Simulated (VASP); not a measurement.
# AgCl (Cmcm) in VASP: single point with PBE

Aim: the single point of AgCl with PBE.

Everything below comes from runs of VASP 6.6.1. Logs are shortened: lines on timing, memory, paths and dates and some standing lists are left out, and cuts for length are marked.

### Step 1. The cell of the first run

Symmetry: Cmcm, No. 63, orthorhombic system. The conventional cell has a = 3.742 Å, b = 11.113 Å, c = 3.924 Å, α = 90.00°, β = 90.00°, γ = 90.00°. Within 4.0 Å of Ag (site symmetry m2m) lie 7 Cl at 2.73 to 3.24 Å and 6 Ag at 3.02 to 3.92 Å. Within 4.0 Å of Cl (site symmetry m2m) lie 7 Ag at 2.73 to 3.24 Å and 10 Cl at 3.58 to 3.92 Å.

### Step 2. Single point, PBE

The input, INCAR:

```
PREC = Accurate
ENCUT = 520
EDIFF = 1E-6
ISMEAR = 0
SIGMA = 0.05
LREAL = F
LASPH = T
NELM = 80
ALGO = Normal
ISIF = 2
LWAVE = F
LCHARG = F
GGA = PE
NBANDS = 26
```

The input, KPOINTS:

```
regular mesh
0
Gamma
  12 12 10
```

The input, POSCAR:

```
AgCl
1.0
    1.8709097000     -5.5565952400      0.0000000000
    1.8709097000      5.5565952400      0.0000000000
    0.0000000000      0.0000000000      3.9240373500
Ag Cl
2 2
Direct
    0.3965554000      0.6034446000      0.7500000000
    0.6034446000      0.3965554000      0.2500000000
    0.8654487300      0.1345512700      0.2500000000
    0.1345512700      0.8654487300      0.7500000000
```

Potentials or basis: VASP PAW PBE potentials, release 64 (Ag, Cl).

Command:

```bash
$ cat potpaw_PBE.64/Ag/POTCAR potpaw_PBE.64/Cl/POTCAR > POTCAR
$ mpirun -np 1 vasp_std > vasp.out
```

OUTCAR:

```text
PREC = Accurate
   ENCUT = 520
   EDIFF = 1E-6
   ISMEAR = 0
   LREAL = F
   LASPH = T
   NELM = 80
   ISIF = 2
   GGA = PE

 ion  position               nearest neighbor table
   1  0.397  0.603  0.750-   3 2.73   3 2.73   3 2.73   3 2.73   4 2.91   2 3.02   2 3.02
   2  0.603  0.397  0.250-   4 2.73   4 2.73   4 2.73   4 2.73   3 2.91   1 3.02   1 3.02
   3  0.865  0.135  0.250-   1 2.73   1 2.73   1 2.73   1 2.73   2 2.91
   4  0.135  0.865  0.750-   2 2.73   2 2.73   2 2.73   2 2.73   1 2.91

  LATTYP: Found a base centered orthorhombic cell.
 ALAT       =     3.7418194000
 B/A-ratio  =     2.9699964889
 C/A-ratio  =     1.0486976870

  Lattice vectors:

 A1 = (   1.8709097000,  -5.5565952400,   0.0000000000)
 A2 = (   1.8709097000,   5.5565952400,   0.0000000000)
 A3 = (   0.0000000000,   0.0000000000,   3.9240373500)

Analysis of symmetry for initial positions (statically):
=====================================================================
 Subroutine PRICEL returns:
 Original cell was already a primitive cell.

 Routine SETGRP: Setting up the symmetry group for a
 base centered orthorhombic supercell.

 Subroutine GETGRP returns: Found  8 space group operations
 (whereof  4 operations were pure point group operations)
 out of a pool of  8 trial point group operations.

The static configuration has the point symmetry C_2h.
 The point group associated with its full space group is D_2h.

Analysis of symmetry for dynamics (positions and initial velocities):
=====================================================================
 Subroutine PRICEL returns:
 Original cell was already a primitive cell.

 Routine SETGRP: Setting up the symmetry group for a
 base centered orthorhombic supercell.

 Subroutine GETGRP returns: Found  8 space group operations
 (whereof  4 operations were pure point group operations)
 out of a pool of  8 trial point group operations.

The dynamic configuration has the point symmetry C_2h.
 The point group associated with its full space group is D_2h.

 Subroutine INISYM returns: Found  8 space group operations
 (whereof  4 operations are pure point group operations),
 and found     1 'primitive' translations

----------------------------------------------------------------------------------------

                                     Primitive cell

  volume of cell :      81.5877

  direct lattice vectors                    reciprocal lattice vectors
     1.870909700 -5.556595240  0.000000000     0.267249670 -0.089983160  0.000000000
     1.870909700  5.556595240  0.000000000     0.267249670  0.089983160  0.000000000
     0.000000000  0.000000000  3.924037350     0.000000000  0.000000000  0.254839572

  length of vectors
     5.863109565  5.863109565  3.924037350     0.281991765  0.281991765  0.254839572

  position of ions in fractional coordinates (direct lattice)
     0.396555400  0.603444600  0.750000000
     0.603444600  0.396555400  0.250000000
     0.865448730  0.134551270  0.250000000
     0.134551270  0.865448730  0.750000000

  ion indices of the primitive-cell ions
   primitive index   ion index
                 1           1
                 2           2
                 3           3
                 4           4

----------------------------------------------------------------------------------------

 KPOINTS: regular mesh

Automatic generation of k-mesh.
 Grid dimensions read from file:
 generate k-points for:   12   12   10

 Generating k-lattice:

  Cartesian coordinates                     Fractional coordinates (reciprocal lattice)
     0.022270806 -0.007498597  0.000000000     0.083333333  0.000000000  0.000000000
     0.022270806  0.007498597  0.000000000     0.000000000  0.083333333  0.000000000
     0.000000000  0.000000000  0.025483957     0.000000000  0.000000000  0.100000000

  Length of vectors
     0.023499314  0.023499314  0.025483957

  Shift w.r.t. Gamma in fractional coordinates (k-lattice)
     0.000000000  0.000000000  0.000000000

 Subroutine IBZKPT returns following result:
 ===========================================

 Found    258 irreducible k-points:

 Following reciprocal coordinates:
            Coordinates               Weight
  0.000000  0.000000  0.000000      1.000000
  0.083333  0.000000  0.000000      4.000000
  0.166667  0.000000  0.000000      4.000000
  0.250000  0.000000  0.000000      4.000000
  0.333333  0.000000  0.000000      4.000000
  0.416667  0.000000  0.000000      4.000000
[... 16 lines left out ...]
  0.500000  0.166667  0.000000      4.000000
 -0.416667  0.166667  0.000000      4.000000
 [... further k-points ...]
   k-points           NKPTS =    258   k-points in BZ     NKDIM =    258   number of bands    NBANDS=     26
   number of dos      NEDOS =    301   number of ions     NIONS =      4
   total plane-waves  NPLWV =  69120
   dimension x,y,z NGX =    48 NGY =   48 NGZ =   30
   dimension x,y,z NGXF=    96 NGYF=   96 NGZF=   60
   ions per type =               2   2
   NGX,Y,Z   is equivalent  to a cutoff of  13.61, 13.61, 12.71 a.u.
   NGXF,Y,Z  is equivalent  to a cutoff of  27.22, 27.22, 25.42 a.u.
 SYSTEM =  unknown system
   PREC   = accura    normal or accurate (medium, high low for compatibility)
   ISTART =      0    job   : 0-new  1-cont  2-samecut
   ICHARG =      2    charge: 1-file 2-atom 10-const
   ISPIN  =      1    spin polarized calculation?
   LNONCOLLINEAR =      F non collinear calculations
   LSORBIT =      F    spin-orbit coupling
   LASPH  =      T    aspherical Exc in radial PAW
   ENCUT  =  520.0 eV  38.22 Ry    6.18 a.u.  10.90 10.90  7.30*2*pi/ulx,y,z
   NELM   =     80;   NELMIN=  2; NELMDL= -5     # of ELM steps
   EDIFF  = 0.1E-05   stopping-criterion for ELM
   LREAL  =      F    real-space projection
   EDIFFG = 0.1E-04   stopping-criterion for IOM
   NSW    =      0    number of steps for IOM
   IBRION =     -1    ionic relax: 0-MD 1-quasi-New 2-CG
   NFREE  =      0    steps in history (QN), initial steepest desc. (CG)
   ISIF   =      2    stress and relaxation
   ISYM   =      2    0-nonsym 1-usesym 2-fastsym
   POTIM  = 0.5000    time-step for ionic-motion
   TEBEG  =    0.0;   TEEND  =   0.0 temperature during run
   PSTRESS=    0.0 pullay stress
   NELECT =      36.0000    total number of electrons
   NUPDOWN=      -1.0000    fix difference up-down
   EMIN   =  10.00;   EMAX   =-10.00  energy-range for DOS
   EFERMI =   0.00;   METHOD = LEGACY
   ISMEAR =     0;   SIGMA  =   0.05  broadening in eV -4-tet -1-fermi 0-gaus
   EFERMI_NEDOS =   21; number of points for ismear=-14 and -15
   IALGO  =     38    algorithm
   IMIX   =      4    mixing-type and parameters
     AMIX     =   0.40;   BMIX     =  1.00
     AMIX_MAG =   1.60;   BMIX_MAG =  1.00
  volume/ion in A,a.u.               =      20.40       137.65
  Fermi-wavevector in a.u.,A,eV,Ry     =   1.246333  2.355228 21.134554  1.553346
  Thomas-Fermi vector in A             =   2.380515
   LORBIT       =      0    0 simple, 1 ext, 2 COOP (PROOUT), +10 PAW based schemes
   GGA     = PE    functional components
   LHFCALC =     F    Hartree Fock is set to
   AEXX    =    0.0000 exact exchange contribution
   IVDW    =     0    specifies the selected vdW correction
   LEPSILON=     F    determine dielectric tensor
   LRPA    =     F    only Hartree local field effects (RPA)
 non-spin polarized calculation
 Gauss-broadening in eV      SIGMA  =   0.05
  energy-cutoff  :      520.00
  volume of cell :       81.59
 maximum number of plane-waves:      2227
 NGX is ok and might be reduce to    48

 number of electron      36.0000004 magnetization

 Free energy of the ion-electron system (eV)
  ---------------------------------------------------
  ext. energy  EPLUGINS =         0.00000000
  ---------------------------------------------------
  free energy    TOTEN  =       -10.64731055 eV

  energy without entropy =      -10.64731055  energy(sigma->0) =      -10.64731055

 E-fermi :   4.5020     XC(G=0): -10.2526

 val. band max:        4.2634582297   @ k =   0.2500   0.2500   0.0000
 cond. band min:       4.7232906023   @ k =   0.0000   0.0000   0.0000
 fundamental gap:      0.4598323726
 Fermi energy:         4.5020168538

 k-point     1 :       0.0000    0.0000    0.0000
  band No.  band energies     occupation
      1     -10.9176      2.00000
      2     -10.3129      2.00000
      3      -0.2705      2.00000
      4       0.8016      2.00000
      5       1.0085      2.00000
      6       1.1346      2.00000
[... 18 lines left out ...]
     25      14.4251      0.00000
     26      15.3034      0.00000

 k-point     2 :       0.0833    0.0000    0.0000
  band No.  band energies     occupation
      1     -10.8927      2.00000
      2     -10.3051      2.00000
      3      -0.2689      2.00000
      4       0.6630      2.00000
      5       0.6699      2.00000
      6       0.9960      2.00000
[... 18 lines left out ...]
     25      14.9067      0.00000
     26      15.0110      0.00000

 k-point     3 :       0.1667    0.0000    0.0000
  band No.  band energies     occupation
      1     -10.8225      2.00000
      2     -10.2847      2.00000
      3      -0.2632      2.00000
      4       0.2041      2.00000
      5       0.3614      2.00000
      6       0.5015      2.00000
[... 18 lines left out ...]
     25      14.7084      0.00000
     26      15.3305      0.00000

 k-point     4 :       0.2500    0.0000    0.0000
  band No.  band energies     occupation
      1     -10.7200      2.00000
      2     -10.2598      2.00000
      3      -0.2920      2.00000
      4      -0.2634      2.00000
      5      -0.0310      2.00000
      6       0.0782      2.00000
[... 18 lines left out ...]
     25      14.4854      0.00000
     26      15.3849      0.00000

 k-point     5 :       0.3333    0.0000    0.0000
  band No.  band energies     occupation
      1     -10.6065      2.00000
      2     -10.2415      2.00000
      3      -0.7396      2.00000
      4      -0.5283      2.00000
      5      -0.1697      2.00000
      6      -0.1331      2.00000
[... 18 lines left out ...]
     25      13.9413      0.00000
     26      15.4157      0.00000

 k-point     6 :       0.4167    0.0000    0.0000
  band No.  band energies     occupation
      1     -10.5112      2.00000
      2     -10.2373      2.00000
      3      -1.0587      2.00000
      4      -0.7801      2.00000
      5      -0.2609      2.00000
      6      -0.1473      2.00000
[... 427 lines left out ...]
 k-point    21 :       0.3333    0.1667    0.0000
  band No.  band energies     occupation
      1     -10.4717      2.00000
      2     -10.2398      2.00000
      3      -1.2301      2.00000
      4      -0.8279      2.00000
      5      -0.3054      2.00000
      6      -0.0357      2.00000
[... 18 lines left out ...]
     25      13.4914      0.00000
     26      15.3683      0.00000

 k-point    22 :       0.4167    0.1667    0.0000
  band No.  band energies     occupation
      1     -10.4654      2.00000
      2     -10.2831      2.00000
      3      -1.1735      2.00000
      4      -0.6932      2.00000
      5      -0.2402      2.00000
      6       0.0031      2.00000
[... 18 lines left out ...]
     25      13.6879      0.00000
     26      15.3324      0.00000

 k-point    23 :       0.5000    0.1667    0.0000
  band No.  band energies     occupation
      1     -10.5334      2.00000
      2     -10.3149      2.00000
      3      -0.9073      2.00000
      4      -0.3973      2.00000
      5      -0.0889      2.00000
      6      -0.0109      2.00000
[... 18 lines left out ...]
     25      14.1334      0.00000
     26      14.9824      0.00000

 k-point    24 :      -0.4167    0.1667    0.0000
  band No.  band energies     occupation
      1     -10.6421      2.00000
      2     -10.3385      2.00000
      3      -0.4830      2.00000
      4      -0.0911      2.00000
      5       0.0641      2.00000
      6       0.1378      2.00000
[... 18 lines left out ...]
     25      14.6744      0.00000
     26      14.6796      0.00000

 [... further k-points ...]
[... 5 lines left out ...]
  --------------------------------------------------------------------------------------
  -------------------------------------------------------------------------------------
  Total        0.7642088      0.8486591      0.7585750      0.0000000      0.0000000      0.0000000
  in kB       15.0071390     16.6655312     14.8965042      0.0000000      0.0000000      0.0000000
  external PRESSURE =      15.5230582 kB  Pullay stress =       0.0000000 kB

 VOLUME and BASIS-vectors are now :
 -----------------------------------------------------------------------------
  energy-cutoff  :      520.00
  volume of cell :       81.59
      direct lattice vectors                 reciprocal lattice vectors
     1.870909700 -5.556595240  0.000000000     0.267249670 -0.089983160  0.000000000
     1.870909700  5.556595240  0.000000000     0.267249670  0.089983160  0.000000000
     0.000000000  0.000000000  3.924037350     0.000000000  0.000000000  0.254839572

 POSITION                                       TOTAL-FORCE (eV/Angst)
 -----------------------------------------------------------------------------------
      1.87091      1.14960      2.94303         0.000000      0.014218     -0.000000
      1.87091     -1.14960      0.98101         0.000000     -0.014218      0.000000
      1.87091     -4.06130      0.98101         0.000000      0.002316      0.000000
      1.87091      4.06130      2.94303         0.000000     -0.002316     -0.000000
 -----------------------------------------------------------------------------------
    total drift:                                0.000000     -0.000000      0.000000

  FREE ENERGIE OF THE ION-ELECTRON SYSTEM (eV)
  ---------------------------------------------------
  free  energy   TOTEN  =       -10.6473105458 eV

  energy  without entropy=      -10.6473105458  energy(sigma->0) =      -10.64731055
```

Wall time 4.5 min (1 thread of AMD EPYC 9R45 (Zen 5), shared host); peak memory 0.54 GiB.

Results:

- Free energy: -10.6473 eV
- Pressure: 1.6 GPa
- Largest force: 0.014 eV/Å
- Band gap on the k mesh: 0.46 eV (least direct gap 1.96 eV)

Forces in eV/Å, atoms in the order of the input:
```
Ag   0.000  0.014  0.000
Ag   0.000 -0.014  0.000
Cl   0.000  0.002  0.000
Cl   0.000 -0.002  0.000
```

Stress tensor (GPa, compression positive):
```
1.50 0.00 0.00
0.00 1.67 0.00
0.00 0.00 1.49
```

Caveat: semilocal functionals underestimate gaps, and a narrow one can read as zero. A k mesh can miss the band edges.
